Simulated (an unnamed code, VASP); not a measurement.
## PtS2 in VASP and in the unnamed code

```
CELL_PARAMETERS angstrom
3.54320 0.00000 0.00000
-1.77160 3.06850 0.00000
0.00000 0.00000 10.07760
ATOMIC_POSITIONS crystal
Pt 0.00000 0.00000 0.00000
Pt 0.00000 0.00000 0.50000
S 0.33333 0.66667 0.12500
S 0.66667 0.33333 0.37500
S 0.33333 0.66667 0.62500
S 0.66667 0.33333 0.87500
```

Alike in both runs: task single point; functional r2SCAN; k mesh 6 × 6 × 2; occupations gaussian, width 0.05 eV; collinear spin; Hubbard terms Pt d U = 2.5 eV.

|  | VASP | unnamed code |
| --- | --- | --- |
| version | VASP 6.6.1 | unnamed code |
| potentials or method | VASP PAW PBE potentials, release 64 (Pt, S) | scalar-relativistic, plane waves, PAW |
| plane-wave cutoff (eV) | 550 | 500 |
| valence electrons in the cell | 44 | 60 |

VASP gave:

* gap on the k mesh at the Fermi level (eV): 0.61
* least direct gap on the mesh (eV): 1.36
* pressure (GPa): -1.3
* rms of the force components (eV/Å): 0.269

Problem. Which values does the unnamed code return?

Solution. gap on the k mesh at the Fermi level (eV): 0.61; least direct gap on the mesh (eV): 1.36; pressure (GPa): 0.3; rms of the force components (eV/Å): 0.194.

VASP's potentials were made for PBE, not for r2SCAN. The programs project onto different local orbitals, so the same U acts differently, and such runs can settle in different states. VASP's potentials hold 44 valence electrons a cell and the unnamed code's 60, so a difference there can come from the potentials and not from the codes. The unnamed code's warnings: seeded moment not kept, specified occupation not kept, stability check not made, symmetry narrowed by occupation matrices.

Spin-orbit coupling is off throughout.

Cost of the runs:

|  | VASP | unnamed code |
| --- | --- | --- |
| wall time | not given | 28 s |
| run on | 1 core | 8 threads |
| processor | virtual AMD Turin | Arm Neoverse N1 |
| launch command | `mpirun -np 1 vasp_std > vasp.out` | `dft run input.yaml --threads 8 --pin off --max-ram 12288MiB --backend cpu --events-out ev --progress --plain --runs-dir out` |

Each run was timed once on a host shared with other jobs, which can slow it. A time includes anything else that the run computed. The unnamed code was a development build.
